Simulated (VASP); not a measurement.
# Ga (C2/c) in VASP: a series of runs

Runs on Ga. Level: PBEsol. Tasks: single point.

All numbers are computed with VASP 6.6.1; they aren't measurements. Logs are shortened: lines on timing, memory, paths and dates and some standing lists are left out, and cuts for length are marked.

### 1 The cell of the first run

It takes space group C2/c (No. 15, monoclinic). The conventional cell has a = 2.900 Å, b = 8.130 Å, c = 3.170 Å, α = 90.00°, β = 90.14°, γ = 90.00°. Ga (site symmetry 2) has 10 Ga at 2.68 to 3.17 Å within 3.5 Å.

### 2 Single point, PBEsol (strain +0.0025 x Voigt [0, 0, 0, 0, 1, 0])

Contents of INCAR:

```
SYSTEM = Ga
PREC = Accurate
ENCUT = 520
EDIFF = 1E-6
ISMEAR = 0
SIGMA = 0.15
LREAL = .False.
LASPH = .True.
NELM = 100
ALGO = Fast
ISIF = 2
LWAVE = .False.
LCHARG = .False.
GGA = PS
NBANDS = 20
```

Contents of KPOINTS:

```
Automatic mesh
0
Gamma
  18 18 16
  0 0 0
```

Contents of POSCAR:

```
Ga
1.0
    1.4500000000     -4.0650000000      0.0018125000
    1.4500000000      4.0650000000      0.0018125000
    0.0039625000      0.0000000000      3.1700000000
Ga
2
Direct
    0.8670000000      0.1330000000      0.2500000000
    0.1330000000      0.8670000000      0.7500000000
```

Potentials or basis: VASP PAW PBE potentials, release 64 (Ga_d).

On the command line:

```console
> cat potpaw_PBE.64/Ga_d/POTCAR > POTCAR
> mpirun -np 1 vasp_std > vasp.out
```

OUTCAR:

```text
SYSTEM = Ga
   PREC = Accurate
   ENCUT = 520
   EDIFF = 1E-6
   ISMEAR = 0
   LREAL = .False.
   LASPH = .True.
   NELM = 100
   ISIF = 2
   GGA = PS

 ion  position               nearest neighbor table
   1  0.867  0.133  0.250-   2 2.68   2 2.68   2 2.87   2 2.87   2 2.87   2 2.87
   2  0.133  0.867  0.750-   1 2.68   1 2.68   1 2.87   1 2.87   1 2.87   1 2.87

  LATTYP: Found a base centered monoclinic cell.
 ALAT       =     2.9000022656
 B/A-ratio  =     2.8034460857
 C/A-ratio  =     1.0931034483
 COS(beta)  =    -0.0024999961

  Lattice vectors:

 A1 = (  -1.4500000000,   4.0650000000,  -0.0018125000)
 A2 = (  -1.4500000000,  -4.0650000000,  -0.0018125000)
 A3 = (   0.0039625000,   0.0000000000,   3.1700000000)

Analysis of symmetry for initial positions (statically):
=====================================================================
 Subroutine PRICEL returns:
 Original cell was already a primitive cell.

 Routine SETGRP: Setting up the symmetry group for a
 base centered monoclinic supercell.

 Subroutine GETGRP returns: Found  4 space group operations
 (whereof  2 operations were pure point group operations)
 out of a pool of  4 trial point group operations.

The static configuration has the point symmetry S_2 .
 The point group associated with its full space group is C_2h.

Analysis of symmetry for dynamics (positions and initial velocities):
=====================================================================
 Subroutine PRICEL returns:
 Original cell was already a primitive cell.

 Routine SETGRP: Setting up the symmetry group for a
 base centered monoclinic supercell.

 Subroutine GETGRP returns: Found  4 space group operations
 (whereof  2 operations were pure point group operations)
 out of a pool of  4 trial point group operations.

The dynamic configuration has the point symmetry S_2 .
 The point group associated with its full space group is C_2h.

 Subroutine INISYM returns: Found  4 space group operations
 (whereof  2 operations are pure point group operations),
 and found     1 'primitive' translations

----------------------------------------------------------------------------------------

                                     Primitive cell

  volume of cell :      37.3695

  direct lattice vectors                    reciprocal lattice vectors
     1.450000000 -4.065000000  0.001812500     0.344828125 -0.123001230 -0.000431035
     1.450000000  4.065000000  0.001812500     0.344828125  0.123001230 -0.000431035
     0.003962500  0.000000000  3.170000000    -0.000394322  0.000000000  0.315457906

  length of vectors
     4.315869355  4.315869355  3.170002477     0.366109170  0.366109170  0.315458153

  position of ions in fractional coordinates (direct lattice)
     0.867000000  0.133000000  0.250000000
     0.133000000  0.867000000  0.750000000

  ion indices of the primitive-cell ions
   primitive index   ion index
                 1           1
                 2           2

----------------------------------------------------------------------------------------

 KPOINTS: Automatic mesh

Automatic generation of k-mesh.
 Grid dimensions read from file:
 generate k-points for:   18   18   16

 Generating k-lattice:

  Cartesian coordinates                     Fractional coordinates (reciprocal lattice)
     0.019157118 -0.006833402 -0.000023946     0.055555556 -0.000000000  0.000000000
     0.019157118  0.006833402 -0.000023946    -0.000000000  0.055555556  0.000000000
    -0.000024645  0.000000000  0.019716119     0.000000000  0.000000000  0.062500000

  Length of vectors
     0.020339398  0.020339398  0.019716135

  Shift w.r.t. Gamma in fractional coordinates (k-lattice)
     0.000000000  0.000000000  0.000000000

 Subroutine IBZKPT returns following result:
 ===========================================

 Found   1379 irreducible k-points:

 Following reciprocal coordinates:
            Coordinates               Weight
  0.000000  0.000000  0.000000      1.000000
  0.055556 -0.000000 -0.000000      4.000000
  0.111111 -0.000000 -0.000000      4.000000
  0.166667 -0.000000  0.000000      4.000000
  0.222222 -0.000000  0.000000      4.000000
  0.277778 -0.000000  0.000000      4.000000
[... 16 lines left out ...]
 -0.277778  0.055556  0.000000      4.000000
 -0.222222  0.055556  0.000000      4.000000
 [... further k-points ...]
   k-points           NKPTS =   1379   k-points in BZ     NKDIM =   1379   number of bands    NBANDS=     20
   number of dos      NEDOS =    301   number of ions     NIONS =      2
   total plane-waves  NPLWV =  24576
   dimension x,y,z NGX =    32 NGY =   32 NGZ =   24
   dimension x,y,z NGXF=    64 NGYF=   64 NGZF=   48
   ions per type =               2
   NGX,Y,Z   is equivalent  to a cutoff of  12.33, 12.33, 12.59 a.u.
   NGXF,Y,Z  is equivalent  to a cutoff of  24.65, 24.65, 25.17 a.u.
 SYSTEM =  Ga
   PREC   = accura    normal or accurate (medium, high low for compatibility)
   ISTART =      0    job   : 0-new  1-cont  2-samecut
   ICHARG =      2    charge: 1-file 2-atom 10-const
   ISPIN  =      1    spin polarized calculation?
   LNONCOLLINEAR =      F non collinear calculations
   LSORBIT =      F    spin-orbit coupling
   LASPH  =      T    aspherical Exc in radial PAW
   ENCUT  =  520.0 eV  38.22 Ry    6.18 a.u.   8.02  8.02  5.89*2*pi/ulx,y,z
   NELM   =    100;   NELMIN=  2; NELMDL= -5     # of ELM steps
   EDIFF  = 0.1E-05   stopping-criterion for ELM
   LREAL  =      F    real-space projection
   EDIFFG = 0.1E-04   stopping-criterion for IOM
   NSW    =      0    number of steps for IOM
   IBRION =     -1    ionic relax: 0-MD 1-quasi-New 2-CG
   NFREE  =      0    steps in history (QN), initial steepest desc. (CG)
   ISIF   =      2    stress and relaxation
   ISYM   =      2    0-nonsym 1-usesym 2-fastsym
   POTIM  = 0.5000    time-step for ionic-motion
   TEBEG  =    0.0;   TEEND  =   0.0 temperature during run
   PSTRESS=    0.0 pullay stress
   NELECT =      26.0000    total number of electrons
   NUPDOWN=      -1.0000    fix difference up-down
   EMIN   =  10.00;   EMAX   =-10.00  energy-range for DOS
   EFERMI =   0.00;   METHOD = LEGACY
   ISMEAR =     0;   SIGMA  =   0.15  broadening in eV -4-tet -1-fermi 0-gaus
   EFERMI_NEDOS =   21; number of points for ismear=-14 and -15
   IALGO  =     68    algorithm
   IMIX   =      4    mixing-type and parameters
     AMIX     =   0.40;   BMIX     =  1.00
     AMIX_MAG =   1.60;   BMIX_MAG =  1.00
  volume/ion in A,a.u.               =      18.68       126.09
  Fermi-wavevector in a.u.,A,eV,Ry     =   1.450642  2.741316 28.631585  2.104362
  Thomas-Fermi vector in A             =   2.568231
   LORBIT       =      0    0 simple, 1 ext, 2 COOP (PROOUT), +10 PAW based schemes
   GGA     = PS    functional components
   LHFCALC =     F    Hartree Fock is set to
   AEXX    =    0.0000 exact exchange contribution
   IVDW    =     0    specifies the selected vdW correction
   LEPSILON=     F    determine dielectric tensor
   LRPA    =     F    only Hartree local field effects (RPA)
 non-spin polarized calculation
 RMM-DIIS sequential band-by-band and
 Gauss-broadening in eV      SIGMA  =   0.15
  energy-cutoff  :      520.00
  volume of cell :       37.37
 maximum number of plane-waves:      1027
   NGX = 17   NGY = 17   NGZ = 11

 number of electron      26.0000003 magnetization

 Free energy of the ion-electron system (eV)
  ---------------------------------------------------
  ext. energy  EPLUGINS =         0.00000000
  ---------------------------------------------------
  free energy    TOTEN  =        -6.65748065 eV

  energy without entropy =       -6.64864751  energy(sigma->0) =       -6.65306408

 E-fermi :   5.4942     XC(G=0): -11.1575

 val. band max:        5.4922845487   @ k =  -0.2222   0.3889   0.3750
 cond. band min:       5.4942815787   @ k =   0.4444   0.0556   0.3125
 fundamental gap:      0.0019970300
 Fermi energy:         5.4942153692

 k-point     1 :       0.0000    0.0000    0.0000
  band No.  band energies     occupation
      1      -9.6380      2.00000
      2      -9.6132      2.00000
      3      -9.5430      2.00000
      4      -9.5291      2.00000
      5      -9.3369      2.00000
      6      -9.3205      2.00000
[... 12 lines left out ...]
     19      16.7469      0.00000
     20      17.2198      0.00000

 k-point     2 :       0.0556   -0.0000   -0.0000
  band No.  band energies     occupation
      1      -9.6347      2.00000
      2      -9.6112      2.00000
      3      -9.5428      2.00000
      4      -9.5157      2.00000
      5      -9.3405      2.00000
      6      -9.3244      2.00000
[... 12 lines left out ...]
     19      16.7672      0.00000
     20      18.0908      0.00000

 k-point     3 :       0.1111   -0.0000   -0.0000
  band No.  band energies     occupation
      1      -9.6256      2.00000
      2      -9.6054      2.00000
      3      -9.5347      2.00000
      4      -9.4857      2.00000
      5      -9.3509      2.00000
      6      -9.3357      2.00000
[... 12 lines left out ...]
     19      17.5374      0.00000
     20      19.2913      0.00000

 k-point     4 :       0.1667   -0.0000    0.0000
  band No.  band energies     occupation
      1      -9.6117      2.00000
      2      -9.5966      2.00000
      3      -9.5188      2.00000
      4      -9.4495      2.00000
      5      -9.3636      2.00000
      6      -9.3535      2.00000
[... 12 lines left out ...]
     19      17.7503      0.00000
     20      20.9394      0.00000

 k-point     5 :       0.2222   -0.0000    0.0000
  band No.  band energies     occupation
      1      -9.5950      2.00000
      2      -9.5861      2.00000
      3      -9.5001      2.00000
      4      -9.4331      2.00000
      5      -9.3760      2.00000
      6      -9.3547      2.00000
[... 12 lines left out ...]
     19      17.8444      0.00000
     20      21.3768      0.00000
[... 353 lines left out ...]
      6      -9.3312      2.00000
[... 12 lines left out ...]
     19      16.9576      0.00000
     20      18.1861      0.00000

 k-point    22 :      -0.3333    0.0556   -0.0000
  band No.  band energies     occupation
      1      -9.5694      2.00000
      2      -9.5621      2.00000
      3      -9.4935      2.00000
      4      -9.4548      2.00000
      5      -9.4115      2.00000
      6      -9.3281      2.00000
[... 12 lines left out ...]
     19      17.3517      0.00000
     20      19.2621      0.00000

 k-point    23 :      -0.2778    0.0556    0.0000
  band No.  band energies     occupation
      1      -9.5857      2.00000
      2      -9.5732      2.00000
      3      -9.5136      2.00000
      4      -9.4362      2.00000
      5      -9.3864      2.00000
      6      -9.3524      2.00000
[... 12 lines left out ...]
     19      17.3279      0.00000
     20      20.7111      0.00000

 k-point    24 :      -0.2222    0.0556    0.0000
  band No.  band energies     occupation
      1      -9.6034      2.00000
      2      -9.5851      2.00000
      3      -9.5352      2.00000
      4      -9.4354      2.00000
      5      -9.3769      2.00000
      6      -9.3625      2.00000
[... 12 lines left out ...]
     19      17.2860      0.00000
     20      20.6100      0.00000

 [... further k-points ...]
[... 5 lines left out ...]
  --------------------------------------------------------------------------------------
  -------------------------------------------------------------------------------------
  Total       -0.8977045     -0.3104022     -0.1219651      0.0000000      0.0000000      0.0039727
  in kB      -38.4881347    -13.3081687     -5.2291241      0.0000000      0.0000000      0.1703246
  external PRESSURE =     -19.0084758 kB  Pullay stress =       0.0000000 kB

 VOLUME and BASIS-vectors are now :
 -----------------------------------------------------------------------------
  energy-cutoff  :      520.00
  volume of cell :       37.37
      direct lattice vectors                 reciprocal lattice vectors
     1.450000000 -4.065000000  0.001812500     0.344828125 -0.123001230 -0.000431035
     1.450000000  4.065000000  0.001812500     0.344828125  0.123001230 -0.000431035
     0.003962500  0.000000000  3.170000000    -0.000394322  0.000000000  0.315457906

 POSITION                                       TOTAL-FORCE (eV/Angst)
 -----------------------------------------------------------------------------------
      1.45099     -2.98371      0.79431        -0.000000      0.199749     -0.000000
      1.45297      2.98371      2.37931         0.000000     -0.199749      0.000000
 -----------------------------------------------------------------------------------
    total drift:                               -0.000000      0.000000     -0.000000

  FREE ENERGIE OF THE ION-ELECTRON SYSTEM (eV)
  ---------------------------------------------------
  free  energy   TOTEN  =        -6.6574806496 eV

  energy  without entropy=       -6.6486475139  energy(sigma->0) =       -6.65306408
```

Wall time 20 min (1 thread of Intel Xeon Platinum 8259CL at 2.50GHz (Skylake/Cascade Lake), shared host); peak memory 0.83 GiB.

What came out:

```
Free energy            : -6.6575 eV
Pressure               : -1.9 GPa
Largest force          : 0.200 eV/Å
Band gap on the k mesh : zero (bands 13 and 14 overlap by 9.37 eV)
```

Forces on the atoms (eV/Å):
```
Ga   0.000  0.200  0.000
Ga   0.000 -0.200  0.000
```

Stress tensor (GPa, compression positive):
```
-3.85  0.00  0.02
 0.00 -1.33  0.00
 0.02  0.00 -0.52
```

Levels at points of the mesh, in eV from the Fermi level:
```csv
k point,band 11,band 12,band 13,band 14,band 15,band 16
"(0.00, 0.00, 0.00)",-11.25,-2.28,-1.59,2.88,6.57,7.82
"(0.50, 0.00, 0.00)",-6.71,-5.42,-1.77,-0.44,6.49,6.72
"(0.50, 0.50, 0.00)",-9.22,-8.59,5.12,5.78,5.85,7.07
"(0.00, 0.00, 0.50)",-7.42,-7.42,1.85,1.85,2.49,2.49
"(0.50, 0.00, 0.50)",-3.06,-3.06,-1.61,-1.60,1.84,1.88
"(0.50, 0.50, 0.50)",-5.59,-5.59,-4.25,-4.25,9.58,9.58
```

Caveat: the cell differs from its parent crystal (strain +0.0025 x Voigt [0, 0, 0, 0, 1, 0]); the PAW data sets were made with another functional, which shifts forces and pressure a little.

### 3 Single point, PBEsol (strain +0.0150 x Voigt [0, 0, 0, 0, 1, 0])

Contents of INCAR:

```
SYSTEM = Ga
ALGO = Fast
EDIFF = 1E-6
ENCUT = 520
GGA = PS
ISIF = 2
ISMEAR = 0
LASPH = .TRUE.
LCHARG = .TRUE.
LELF = .TRUE.
LREAL = .FALSE.
LVHAR = .TRUE.
LWAVE = .FALSE.
NBANDS = 20
NELM = 100
PREC = Accurate
SIGMA = 0.15
```

Contents of KPOINTS:

```
k-points
0
G
  18 18 16
  0 0 0
```

Contents of POSCAR:

```
Ga
1.0
    1.4500000000     -4.0650000000      0.0108750000
    1.4500000000      4.0650000000      0.0108750000
    0.0237750000      0.0000000000      3.1700000000
Ga
2
Direct
    0.8670000000      0.1330000000      0.2500000000
    0.1330000000      0.8670000000      0.7500000000
```

Potentials or basis: VASP PAW PBE potentials, release 64 (Ga_d).

On the command line:

```console
> cat potpaw_PBE.64/Ga_d/POTCAR > POTCAR
> mpirun -np 1 vasp_std > vasp.out
```

It took 13 min on 1 thread of Intel Xeon Platinum 8259CL at 2.50GHz (Skylake/Cascade Lake), shared host; peak memory 0.83 GiB.

It converged, with:

| Property | Result |
| --- | --- |
| Free energy | -6.6577 eV |
| Pressure | -1.9 GPa |
| Largest force | 0.198 eV/Å |
| Band gap on the k mesh | zero (bands 13 and 14 overlap by 9.37 eV) |

Forces in eV/Å, atoms in the order of the input:
```
Ga   0.000  0.198  0.000
Ga   0.000 -0.198  0.000
```

Stress tensor (GPa, compression positive):
```
-3.86  0.00  0.09
 0.00 -1.34  0.00
 0.09  0.00 -0.49
```

Levels at points of the mesh, in eV from the Fermi level:
```tsv
k point	band 10	band 11	band 12	band 13	band 14	band 15	band 16	band 17
(0.00, 0.00, 0.00)	-14.61	-11.25	-2.27	-1.58	2.89	6.58	7.82	8.76
(0.50, 0.00, 0.00)	-14.66	-6.71	-5.42	-1.76	-0.44	6.45	6.76	8.90
(0.50, 0.50, 0.00)	-14.68	-9.22	-8.59	5.12	5.79	5.85	7.08	7.20
(0.00, 0.00, 0.50)	-14.69	-7.42	-7.42	1.85	1.85	2.49	2.49	10.32
(0.50, 0.00, 0.50)	-14.66	-3.07	-3.06	-1.61	-1.57	1.75	1.98	4.14
(0.50, 0.50, 0.50)	-14.74	-5.59	-5.59	-4.25	-4.25	9.57	9.57	11.42
```

Caveat: the cell differs from its parent crystal (strain +0.0150 x Voigt [0, 0, 0, 0, 1, 0]); the PAW data sets were made with another functional, which shifts forces and pressure a little.
